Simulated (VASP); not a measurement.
Write the native input for VASP 6.6.1 that does the following.

```yaml
Task: relaxation of cell and atoms
Functional: LDA
Potentials_or_basis: VASP PAW LDA potentials, release 64 (Li_sv)
Cutoff: 750 eV
k_mesh: 18 × 18 × 18
Occupations: gaussian, width 0.1 eV
Spin: no spin polarisation
Target_pressure: 15 GPa
Dipole_correction: no
Further_INCAR_settings: ALGO = Normal; EDIFF = 1e-07; IBRION = 2; EDIFFG = -0.004; NSW = 70; ISIF = 3
```

The structure of Li lies in POSCAR:

```
Li
1.0
    0.0000000000      1.8149719225      1.8149719225
    1.8149719225      0.0000000000      1.8149719225
    1.8149719225      1.8149719225      0.0000000000
Li
1
Direct
    0.0000000000      0.0000000000      0.0000000000
```

This isn't the form of Li at room conditions, which is bcc.

One way to write it, as run:

INCAR

```
PREC = Accurate
ENCUT = 750
EDIFF = 1E-7
ISMEAR = 0
SIGMA = 0.1
LREAL = False
LASPH = True
NELM = 120
ALGO = Normal
ISIF = 3
LWAVE = False
LCHARG = False
GGA = CA
IBRION = 2
NSW = 70
EDIFFG = -0.004
PSTRESS = 150.0
GGA_COMPAT = False
NELMIN = 4
```

KPOINTS

```
regular mesh
0
Gamma
  18 18 18
```

Potentials or basis: VASP PAW LDA potentials, release 64 (Li_sv).

Launch:

```bash
$ cat potpaw_LDA.64/Li_sv/POTCAR > POTCAR
$ mpirun -np 1 vasp_std > vasp.out
```

It gave:

The relaxed volume is 11.89 Å³/atom. The relaxed cell is a = 2.562 Å, b = 2.562 Å, c = 2.562 Å, α = 60.00°, β = 60.00°, γ = 60.00°. The space group after relaxing (to 0.1 Å) is Fm-3m (No. 225), the energy change on relaxing (the run minimises the enthalpy) is +6.3 meV/atom and the ionic steps are 3. The pressure after relaxing is 15.0 GPa and the band gap on the k mesh is zero (an odd number of electrons rules out a gap without spin polarisation).

Caveat: the cell is relaxed towards a set pressure, so the run minimises the enthalpy, not the energy.

Run time: 29 s on 1 thread of Intel Xeon 8481C, with other jobs on the host, peak memory 0.13 GiB.
